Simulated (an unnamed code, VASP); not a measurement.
**Zn7S8: VASP beside the unnamed code**

```
Zn S
1.0
     1.89078   -3.27494    6.20899
     1.89078   -3.27494   -6.20899
     3.78157    6.54987    0.00000
Zn S
7 8
Cartesian
  3.7752 -4.4035 0.0064
  1.8557 -1.0787 0.0064
  5.7050 -1.0728 0.0181
  3.7743 -2.1875 3.1696
  3.8318 -2.1543 -3.0851
  5.6363 1.1186 3.1706
  5.6777 1.0469 -3.0384
  1.8837 -1.0841 2.3538
  1.8937 -1.1015 -3.8552
  3.7971 2.1923 2.3150
  3.7852 2.1854 -3.8496
  1.9019 1.0981 -0.7439
  3.7836 -2.1821 -0.7382
  3.7782 4.3360 -0.7379
  5.6442 1.1041 -0.7379
```

Change from the starting cell: Zn vacancy after atom 2 has jumped, atoms relaxed.

Alike in both runs: functional PBEsol; k mesh 4 × 4 × 4; occupations gaussian, width 0.05 eV; no spin polarisation.

The unnamed code relaxed the structure, and its values are those at the end. VASP's run is a single point on that final structure, the one shown.

|  | VASP | unnamed code |
| --- | --- | --- |
| version | VASP 6.6.1 | unnamed code |
| potentials or method | VASP PAW PBE potentials, release 64 (Zn, S) | scalar-relativistic, plane waves, PAW |
| plane-wave cutoff (eV) | 520 | 420 |
| valence electrons in the cell | 132 | 132 |

```csv
,VASP,unnamed code,unnamed code less VASP
gap on the k mesh at the Fermi level (eV),none,none,-
pressure (GPa),-1.9,-2.1,-0.18
rms of the force components (eV/Å),0.009,0.005,-0.0035
```

VASP's potentials were made for PBE, not for PBEsol. A gap of «none» marks a metal or a gap that the smearing closes. With one functional, cell and mesh, what is left measures potentials, basis and numerics. The unnamed code's warnings: stress scf threshold loose.

How long it took:

- unnamed code: 38 s of wall time on 4 threads of an Intel Xeon Platinum 8559C (Emerald Rapids), started by `dft run input.yaml --threads 4 --pin off --max-ram 9216MiB --backend cpu --events-out ev --progress --plain --runs-dir out`.

Each run was timed once on a host shared with other jobs, which can slow it. The unnamed code's time covers its whole relaxation, of 4 steps. The unnamed code was a development build. These times show the scale of the cost.
